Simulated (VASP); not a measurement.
Runs of VASP 6.6.1 on ZrS2. The structure is trigonal, space group R-3m (No. 166). The conventional cell has a = 3.679 Å, b = 3.679 Å, c = 17.968 Å, α = 90.00°, β = 90.00°, γ = 120.00°. Zr (site symmetry -3m) has 6 S at 2.57 Å within 3.4 Å. S (site symmetry 3m) has 3 Zr at 2.57 Å within 3.4 Å. 

| level | potentials or basis | k mesh | cutoff (eV) | gap on the mesh (eV) | pressure (GPa) | largest force (eV/Å) |
| --- | --- | --- | --- | --- | --- | --- |
| r2SCAN | VASP PAW PBE potentials, release 64 (Zr_sv, S) | 4 × 4 × 4 | 550 | 1.14 | 1.1 | 0.04 |
| PBE | VASP PAW PBE potentials, release 64 (Zr_sv, S) | 4 × 4 × 4 | 500 | 0.83 | (a) | 0.03 |
| PBE | VASP PAW PBE potentials, release 64 (Zr_sv, S) | 8 × 8 × 8 | 500 | 0.85 | (c) | 0.04 |
| LDA | VASP PAW LDA potentials, release 64 (Zr_sv, S) | 4 × 4 × 4 | 500 | 0.70 | (b) | 0.31 |
| PBEsol | VASP PAW PBE potentials, release 64 (Zr_sv, S) | 4 × 4 × 4 | 500 | 0.75 | -1.5 | 0.16 |

Alike in all rows: task single point; no spin polarisation; cell as given; smearing gaussian 0.01 eV.

Fill in the values left out.

(a) 1.5; (b) -3.5; (c) 1.2.

Caveats: some runs use coarse meshes; the PAW data sets were made with another functional, which shifts forces and pressure a little (at least some runs).

A k mesh can miss the band edges, and the runs leave out spin-orbit coupling on Zr.

Wall-clock times with 3 atoms in the input: LDA single point, 30 s; PBEsol single point, 37 s; PBE single point (2 runs), 36 s to 2.4 min each; r2SCAN single point, 3.3 min. They ran on one MPI rank of Intel Xeon Platinum 8259CL (Skylake/Cascade Lake). Launch command: `mpirun -np 1 vasp_std > vasp.out`. This isn't a like-for-like benchmark. The hosts were shared with other jobs, which can slow a run.
